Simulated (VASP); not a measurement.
Crystal: Ta3N.

```
Ta N
1.0
     3.89842    0.00000    0.00000
     0.00000    3.89842    0.00000
     0.00000    0.00000    3.85835
Ta N
3 1
Direct
  0.00000 0.50000 0.50000
  0.50000 0.00000 0.50000
  0.50000 0.50000 0.00000
  0.00000 0.00000 0.00000
```

- Program: VASP 6.6.1
- Task: relaxation of cell and atoms
- Functional: PBE
- Potentials or basis: VASP PAW PBE potentials, release 64 (Ta_pv, N)
- Cutoff: 600 eV
- k mesh: 4 × 4 × 4
- Occupations: gaussian, width 0.1 eV
- Spin: no spin polarisation

At the start: pressure 13.2 GPa; volume 14.66 Å³/atom.

**Question.** Where does the relaxation end?

**Answer.** Over 15 steps the energy falls by 292.5 meV/atom and the volume is 15.57 Å³/atom (+6.2 %); space group Pm-3m (No. 221, to 0.1 Å) before, P4/mmm (No. 123, to 0.1 Å).

The path:
```csv
step,energy change (eV),largest force (eV/Å),pressure (GPa),volume (Å³)
1,0.0000,0.0000,13.24,58.64
2,0.1794,0.0000,-14.50,69.53
3,-0.1575,0.0000,-0.39,62.79
4,-0.1577,0.0000,-0.07,62.68
5,-0.1576,0.0000,0.16,62.60
6,-0.1633,0.0000,0.18,62.61
7,-0.1981,0.0000,0.40,62.64
8,-0.3379,0.0000,0.79,62.63
9,-0.8142,0.0000,0.78,62.28
10,-0.7773,0.0000,9.20,60.22
11,-1.1497,0.0000,2.42,61.53
12,-1.1554,0.0000,3.34,61.21
13,-1.1616,0.0000,2.89,61.33
14,-1.1624,0.0000,-2.61,63.17
15,-1.1699,0.0000,-0.01,62.27
```

Final structure:
```
CELL_PARAMETERS angstrom
4.40928 0.00000 0.00000
0.00000 4.40928 0.00000
0.00000 0.00000 3.20266
ATOMIC_POSITIONS crystal
Ta 0.00000 0.50000 0.50000
Ta 0.50000 0.00000 0.50000
Ta 0.50000 0.50000 0.00000
N 0.00000 0.00000 0.00000
```

Caveat: the k points lie up to 0.49 Å⁻¹ apart in the final cell, too coarse for converged energies and pressures of a metal; a cell axis changed by over 15 % at a fixed basis, so the end point is rough.

Cost: the PBE cell relaxation behind this (4 atoms in its input) needed 3.2 min (wall time) on one MPI rank of Intel Xeon 8481C. The command was `mpirun -np 1 vasp_std > vasp.out`. The host was shared with other jobs, which can slow a run.
